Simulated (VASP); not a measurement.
# Al18Cl in VASP: single point with PBEsol

Aim: the single point of Al18Cl with PBEsol.

Program: VASP 6.6.1. These are calculated values, not measurements. Logs are shortened: lines on timing, memory, paths and dates and some standing lists are left out, and cuts for length are marked.

**1. The cell of the first run**

The cell holds a slab with vacuum, 19 atoms: a = 12.150 Å, b = 5.728 Å, c = 15.864 Å, α = 90.00°, β = 90.00°, γ = 90.00°.

**2. Single point, PBEsol**

INCAR

```
SYSTEM = Al18Cl
PREC     = Accurate       ! precision mode
ENCUT    = 520            ! plane-wave cutoff, eV
EDIFF    = 1E-6           ! SCF threshold, eV
ISMEAR   = 0              ! smearing method
SIGMA    = 0.05           ! smearing width, eV
LREAL    = Auto         
LASPH    = .TRUE.         ! aspherical terms in the spheres
NELM     = 80             ! most SCF steps
ALGO     = Normal         ! electronic algorithm
ISIF     = 2              ! what is computed and relaxed
LWAVE    = .FALSE.        ! write WAVECAR
LCHARG   = .FALSE.        ! write CHGCAR
GGA      = PS             ! functional
NBANDS   = 46             ! bands
```

KPOINTS

```
Automatic mesh
0
G
  2 4 1
  0 0 0
```

POSCAR

```
Al18Cl
1.0
   12.1500000000      0.0000000000      0.0000000000
    0.0000000000      5.7275650000      0.0000000000
    0.0000000000      0.0000000000     15.8637820000
Al Cl
18 1
Direct
    0.0000000000      0.0000000000      0.0630366706
    0.3333333333      0.0000000000      0.0630366706
    0.6666666667      0.0000000000      0.0630366706
    0.0000000000      0.4999999127      0.0630366706
    0.3333333333      0.4999999127      0.0630366706
    0.6666666667      0.4999999127      0.0630366706
    0.1666109465      0.2499234841      0.1526479625
    0.5012878189      0.2516891559      0.1545161803
    0.8326020576      0.2513172701      0.1534773990
    0.1665753909      0.7504669087      0.1540647747
    0.5041869959      0.7493126660      0.1566196510
    0.8302631276      0.7497639922      0.1545299223
   -0.0012196708      0.0000864242      0.2426737836
    0.3341738272      0.0001995612      0.2426123228
    0.6674297942      0.0054049147      0.2400459109
   -0.0016660082      0.5019290047      0.2424136943
    0.3343656790      0.5019071805      0.2424382786
    0.6688771193      0.4811507159      0.2522286300
    0.6793683951      0.6048107704      0.3814594779
```

Potentials or basis: VASP PAW PBE potentials, release 64 (Al, Cl).

On the command line:

```
cat potpaw_PBE.64/Al/POTCAR potpaw_PBE.64/Cl/POTCAR > POTCAR
mpirun -np 1 vasp_std > vasp.out
```

OUTCAR:

```text
SYSTEM = Al18Cl
   PREC = Accurate
   ENCUT = 520
   EDIFF = 1E-6
   ISMEAR = 0
   LREAL = Auto
   LASPH = .TRUE.
   NELM = 80
   ISIF = 2
   GGA = PS

 ion  position               nearest neighbor table
   1  0.000  0.000  0.063-  13 2.85   7 2.86   4 2.86   4 2.86  10 2.87   9 2.88  12 2.90
   2  0.333  0.000  0.063-  14 2.85   7 2.86   5 2.86   5 2.86  10 2.87   8 2.89  11 2.93
   3  0.667  0.000  0.063-  15 2.81  12 2.85  11 2.86   9 2.86   6 2.86   6 2.86   8 2.87
   4  0.000  0.500  0.063-  16 2.85   7 2.86   1 2.86   1 2.86   9 2.87  10 2.87  12 2.90
   5  0.333  0.500  0.063-  17 2.85   7 2.86   2 2.86   2 2.86  10 2.87   8 2.88  11 2.92
   6  0.667  0.500  0.063-  12 2.85  11 2.85   9 2.86   8 2.86   3 2.86   3 2.86  18 3.00
   7  0.167  0.250  0.153-   1 2.86   4 2.86   2 2.86   5 2.86  10 2.86  10 2.87  14 2.87  13 2.87
                            17 2.88  16 2.88
   8  0.501  0.252  0.155-  15 2.81  17 2.85  11 2.85  14 2.85   6 2.86   3 2.87  18 2.88  11 2.88
                             5 2.88   2 2.89
   9  0.833  0.251  0.153-  15 2.81  16 2.85  18 2.85  13 2.85  12 2.86   6 2.86   3 2.86   4 2.87
                            12 2.87   1 2.88
  10  0.167  0.750  0.154-  17 2.85  14 2.86  16 2.86  13 2.86   7 2.86   7 2.87   1 2.87   2 2.87
                             4 2.87   5 2.87
  11  0.504  0.749  0.157-  15 2.80  17 2.85   8 2.85   6 2.85   3 2.86  14 2.86   8 2.88   5 2.92
                             2 2.93  18 2.94
  12  0.830  0.750  0.155-  15 2.81   6 2.85   3 2.85  16 2.85   9 2.86  13 2.86   9 2.87   4 2.90
                             1 2.90  18 2.93
  13  0.999  0.000  0.243-   1 2.85  16 2.85   9 2.85  10 2.86  12 2.86   7 2.87  16 2.87
  14  0.334  0.000  0.243-   2 2.85  17 2.85   8 2.85  10 2.86  11 2.86   7 2.87  17 2.87
  15  0.667  0.005  0.240-  18 2.73  11 2.80   3 2.81   9 2.81  12 2.81   8 2.81  18 3.01
  16  0.998  0.502  0.242-   4 2.85   9 2.85  12 2.85  13 2.85  10 2.86  13 2.87   7 2.88
  17  0.334  0.502  0.242-   5 2.85   8 2.85  11 2.85  14 2.85  10 2.85  14 2.87   7 2.88
  18  0.669  0.481  0.252-  19 2.17  15 2.73   9 2.85   8 2.88  12 2.93  11 2.94   6 3.00  15 3.01

  19  0.679  0.605  0.381-  18 2.17

  LATTYP: Found a simple orthorhombic cell.
 ALAT       =     5.7275650000
 B/A-ratio  =     2.1213203167
 C/A-ratio  =     2.7697253545

  Lattice vectors:

 A1 = (   0.0000000000,  -5.7275650000,   0.0000000000)
 A2 = (  12.1500000000,   0.0000000000,   0.0000000000)
 A3 = (   0.0000000000,   0.0000000000,  15.8637820000)

Analysis of symmetry for initial positions (statically):
=====================================================================
 Subroutine PRICEL returns:
 Original cell was already a primitive cell.

 Routine SETGRP: Setting up the symmetry group for a
 simple orthorhombic supercell.

 Subroutine GETGRP returns: Found  1 space group operations
 (whereof  1 operations were pure point group operations)
 out of a pool of  8 trial point group operations.

The static configuration has the point symmetry C_1 .

Analysis of symmetry for dynamics (positions and initial velocities):
=====================================================================
 Subroutine PRICEL returns:
 Original cell was already a primitive cell.

 Routine SETGRP: Setting up the symmetry group for a
 simple orthorhombic supercell.

 Subroutine GETGRP returns: Found  1 space group operations
 (whereof  1 operations were pure point group operations)
 out of a pool of  8 trial point group operations.

The dynamic configuration has the point symmetry C_1 .

 Subroutine INISYM returns: Found  1 space group operations
 (whereof  1 operations are pure point group operations),
 and found     1 'primitive' translations

----------------------------------------------------------------------------------------

                                     Primitive cell

  volume of cell :    1103.9592

  direct lattice vectors                    reciprocal lattice vectors
    12.150000000  0.000000000  0.000000000     0.082304527  0.000000000  0.000000000
     0.000000000  5.727565000  0.000000000     0.000000000  0.174594265  0.000000000
     0.000000000  0.000000000 15.863782000     0.000000000  0.000000000  0.063036671

  length of vectors
    12.150000000  5.727565000 15.863782000     0.082304527  0.174594265  0.063036671

  position of ions in fractional coordinates (direct lattice)
     0.000000000  0.000000000  0.063036671
     0.333333333  0.000000000  0.063036671
     0.666666667  0.000000000  0.063036671
     0.000000000  0.499999913  0.063036671
     0.333333333  0.499999913  0.063036671
     0.666666667  0.499999913  0.063036671
[... 11 lines left out ...]
     0.668877119  0.481150716  0.252228630
     0.679368395  0.604810770  0.381459478

  ion indices of the primitive-cell ions
   primitive index   ion index
                 1           1
                 2           2
                 3           3
                 4           4
                 5           5
                 6           6
[... 11 lines left out ...]
                18          18
                19          19

----------------------------------------------------------------------------------------

 KPOINTS: Automatic mesh

Automatic generation of k-mesh.
 Grid dimensions read from file:
 generate k-points for:    2    4    1

 Generating k-lattice:

  Cartesian coordinates                     Fractional coordinates (reciprocal lattice)
     0.041152263  0.000000000  0.000000000     0.500000000  0.000000000  0.000000000
     0.000000000  0.043648566  0.000000000     0.000000000  0.250000000  0.000000000
     0.000000000  0.000000000  0.063036671     0.000000000  0.000000000  1.000000000

  Length of vectors
     0.041152263  0.043648566  0.063036671

  Shift w.r.t. Gamma in fractional coordinates (k-lattice)
     0.000000000  0.000000000  0.000000000

 Subroutine IBZKPT returns following result:
 ===========================================

 Found      6 irreducible k-points:

 Following reciprocal coordinates:
            Coordinates               Weight
  0.000000  0.000000  0.000000      1.000000
  0.500000  0.000000  0.000000      1.000000
  0.000000  0.250000  0.000000      2.000000
  0.500000  0.250000  0.000000      2.000000
  0.000000  0.500000  0.000000      1.000000
  0.500000  0.500000  0.000000      1.000000
   k-points           NKPTS =      6   k-points in BZ     NKDIM =      6   number of bands    NBANDS=     46
   number of dos      NEDOS =    301   number of ions     NIONS =     19
   total plane-waves  NPLWV = 518400
   dimension x,y,z NGX =    90 NGY =   48 NGZ =  120
   dimension x,y,z NGXF=   180 NGYF=   96 NGZF=  240
   ions per type =              18   1
   NGX,Y,Z   is equivalent  to a cutoff of  12.31, 13.93, 12.58 a.u.
   NGXF,Y,Z  is equivalent  to a cutoff of  24.63, 27.86, 25.15 a.u.
 SYSTEM =  Al18Cl
   PREC   = accura    normal or accurate (medium, high low for compatibility)
   ISTART =      0    job   : 0-new  1-cont  2-samecut
   ICHARG =      2    charge: 1-file 2-atom 10-const
   ISPIN  =      1    spin polarized calculation?
   LNONCOLLINEAR =      F non collinear calculations
   LSORBIT =      F    spin-orbit coupling
   LASPH  =      T    aspherical Exc in radial PAW
   ENCUT  =  520.0 eV  38.22 Ry    6.18 a.u.  22.59 10.65 29.50*2*pi/ulx,y,z
   NELM   =     80;   NELMIN=  2; NELMDL= -5     # of ELM steps
   EDIFF  = 0.1E-05   stopping-criterion for ELM
   LREAL  =      T    real-space projection
   EDIFFG = 0.1E-04   stopping-criterion for IOM
   NSW    =      0    number of steps for IOM
   IBRION =     -1    ionic relax: 0-MD 1-quasi-New 2-CG
   NFREE  =      0    steps in history (QN), initial steepest desc. (CG)
   ISIF   =      2    stress and relaxation
   ISYM   =      2    0-nonsym 1-usesym 2-fastsym
   POTIM  = 0.5000    time-step for ionic-motion
   TEBEG  =    0.0;   TEEND  =   0.0 temperature during run
   PSTRESS=    0.0 pullay stress
   NELECT =      61.0000    total number of electrons
   NUPDOWN=      -1.0000    fix difference up-down
   EMIN   =  10.00;   EMAX   =-10.00  energy-range for DOS
   EFERMI =   0.00;   METHOD = LEGACY
   ISMEAR =     0;   SIGMA  =   0.05  broadening in eV -4-tet -1-fermi 0-gaus
   EFERMI_NEDOS =   21; number of points for ismear=-14 and -15
   IALGO  =     38    algorithm
   IMIX   =      4    mixing-type and parameters
     AMIX     =   0.40;   BMIX     =  1.00
     AMIX_MAG =   1.60;   BMIX_MAG =  1.00
  volume/ion in A,a.u.               =      58.10       392.10
  Fermi-wavevector in a.u.,A,eV,Ry     =   0.623544  1.178327  5.290042  0.388807
  Thomas-Fermi vector in A             =   1.683788
   LORBIT       =      0    0 simple, 1 ext, 2 COOP (PROOUT), +10 PAW based schemes
   GGA     = PS    functional components
   LHFCALC =     F    Hartree Fock is set to
   AEXX    =    0.0000 exact exchange contribution
   IVDW    =     0    specifies the selected vdW correction
   LEPSILON=     F    determine dielectric tensor
   LRPA    =     F    only Hartree local field effects (RPA)
 non-spin polarized calculation
 Gauss-broadening in eV      SIGMA  =   0.05
  energy-cutoff  :      520.00
  volume of cell :     1103.96
 maximum number of plane-waves:     29758
   NGX = 45   NGY = 21   NGZ = 59

 number of electron      61.0000002 magnetization

 Free energy of the ion-electron system (eV)
  ---------------------------------------------------
  ext. energy  EPLUGINS =         0.00000000
  ---------------------------------------------------
  free energy    TOTEN  =       -67.98584421 eV

  energy without entropy =      -67.97783699  energy(sigma->0) =      -67.98184060

 E-fermi :  -0.7836     XC(G=0):  -4.2374

 val. band max:       -0.7914916617   @ k =   0.5000   0.0000   0.0000
 cond. band min:      -0.7698614383   @ k =   0.5000   0.5000   0.0000
 fundamental gap:      0.0216302234
 Fermi energy:        -0.7836303024

 k-point     1 :       0.0000    0.0000    0.0000
  band No.  band energies     occupation
      1     -16.3636      2.00000
      2     -10.4563      2.00000
      3      -9.4988      2.00000
      4      -9.4797      2.00000
      5      -6.9976      2.00000
      6      -6.5781      2.00000
[... 34 lines left out ...]
     41       1.4678      0.00000
     42       1.5280      0.00000

 k-point     2 :       0.5000    0.0000    0.0000
  band No.  band energies     occupation
      1     -16.3636      2.00000
      2     -10.2219      2.00000
      3     -10.2023      2.00000
      4      -8.5503      2.00000
      5      -7.9234      2.00000
      6      -6.9030      2.00000
[... 34 lines left out ...]
     41       0.9624      0.00000
     42       1.0055      0.00000

 k-point     3 :       0.0000    0.2500    0.0000
  band No.  band energies     occupation
      1     -16.3619      2.00000
      2     -10.1778      2.00000
      3      -9.2247      2.00000
      4      -9.2017      2.00000
      5      -7.9730      2.00000
      6      -7.0774      2.00000
[... 34 lines left out ...]
     41       0.7451      0.00000
     42       1.0827      0.00000

 k-point     4 :       0.5000    0.2500    0.0000
  band No.  band energies     occupation
      1     -16.3619      2.00000
      2      -9.9431      2.00000
      3      -9.9252      2.00000
      4      -8.2797      2.00000
      5      -7.7483      2.00000
      6      -7.7222      2.00000
[... 34 lines left out ...]
     41       1.3441      0.00000
     42       1.4737      0.00000

 k-point     5 :       0.0000    0.5000    0.0000
  band No.  band energies     occupation
      1     -16.3603      2.00000
      2      -9.3708      2.00000
      3      -9.3209      2.00000
      4      -8.4402      2.00000
      5      -8.3861      2.00000
      6      -8.3661      2.00000
[... 34 lines left out ...]
     41       1.3753      0.00000
     42       1.5651      0.00000

 k-point     6 :       0.5000    0.5000    0.0000
  band No.  band energies     occupation
      1     -16.3603      2.00000
      2      -9.1508      2.00000
      3      -9.1072      2.00000
      4      -9.0984      2.00000
      5      -9.0567      2.00000
      6      -7.4922      2.00000
[... 34 lines left out ...]
     41       1.6197      0.00000
     42       1.6532      0.00000
 [bands above 42 left out]

------------------------ aborting loop because EDIFF is reached ----------------------------------------

  FORCE on cell =-STRESS in cart. coord.  units (eV):
  Direction    XX          YY          ZZ          XY          YZ          ZX
  --------------------------------------------------------------------------------------
  -------------------------------------------------------------------------------------
  Total      -12.6536914    -26.8868963      0.0668835     -0.0037799     -0.1325884     -0.1665423
  in kB      -18.3643171    -39.0209841      0.0970681     -0.0054858     -0.1924257     -0.2417030
  external PRESSURE =     -19.0960777 kB  Pullay stress =       0.0000000 kB

 VOLUME and BASIS-vectors are now :
 -----------------------------------------------------------------------------
  energy-cutoff  :      520.00
  volume of cell :     1103.96
      direct lattice vectors                 reciprocal lattice vectors
    12.150000000  0.000000000  0.000000000     0.082304527  0.000000000  0.000000000
     0.000000000  5.727565000  0.000000000     0.000000000  0.174594265  0.000000000
     0.000000000  0.000000000 15.863782000     0.000000000  0.000000000  0.063036671

 POSITION                                       TOTAL-FORCE (eV/Angst)
 -----------------------------------------------------------------------------------
      0.00000      0.00000      1.00000        -0.038532     -0.031228      0.020255
      4.05000      0.00000      1.00000         0.071121     -0.035884      0.044303
      8.10000      0.00000      1.00000        -0.015744      0.256988     -0.234340
      0.00000      2.86378      1.00000        -0.062810      0.040364      0.033620
      4.05000      2.86378      1.00000         0.093481      0.043107      0.056392
      8.10000      2.86378      1.00000        -0.007569     -0.248722      0.040828
[... 11 lines left out ...]
      8.12686      2.75582      4.00130        -0.004274      0.012007      0.023947
      8.25433      3.46409      6.05139        -0.030652     -0.029558      0.000041
 -----------------------------------------------------------------------------------
    total drift:                                0.001122     -0.002194     -0.013985

  FREE ENERGIE OF THE ION-ELECTRON SYSTEM (eV)
  ---------------------------------------------------
  free  energy   TOTEN  =       -67.9858442109 eV

  energy  without entropy=      -67.9778369878  energy(sigma->0) =      -67.98184060
```

It took 16 min on 1 thread of Intel Xeon Platinum 8488C (Sapphire Rapids), shared host; peak memory 1 GiB.

Results:

* Free energy: -67.9858 eV
* Largest force: 0.348 eV/Å
* Band gap on the k mesh: zero (an odd number of electrons rules out a gap without spin polarisation)

Forces on the atoms (eV/Å):
```
Al  -0.039 -0.031  0.020
Al   0.071 -0.036  0.044
Al  -0.016  0.257 -0.234
Al  -0.063  0.040  0.034
Al   0.093  0.043  0.056
Al  -0.008 -0.249  0.041
Al   0.001  0.000  0.004
Al  -0.004 -0.001 -0.002
Al   0.000 -0.002  0.003
Al   0.000  0.000  0.001
Al  -0.007  0.004 -0.007
Al   0.000  0.001  0.002
Al   0.002  0.000  0.002
Al   0.000  0.000  0.002
Al  -0.001 -0.005  0.000
Al   0.004 -0.001  0.004
Al   0.000 -0.003  0.004
Al  -0.004  0.012  0.024
Cl  -0.031 -0.030  0.000
```

Levels at points of the mesh, in eV from the Fermi level:
```tsv
k point	band 29	band 30	band 31	band 32	band 33	band 34
(0.00, 0.00, 0.00)	-1.14	-1.05	-1.05	-0.72	-0.59	-0.23
(0.50, 0.00, 0.00)	-0.80	-0.49	-0.01	0.07	0.30	0.38
(0.00, 0.50, 0.00)	-0.44	-0.40	-0.28	0.09	0.16	0.53
(0.50, 0.50, 0.00)	0.01	0.33	0.40	0.41	0.47	0.58
```

Caveat: there is no dipole correction, which matters where the two faces differ; the PAW data sets were made with another functional, which shifts forces and pressure a little.

The gap in the log of VASP goes by the Fermi energy; the results here count the filled bands.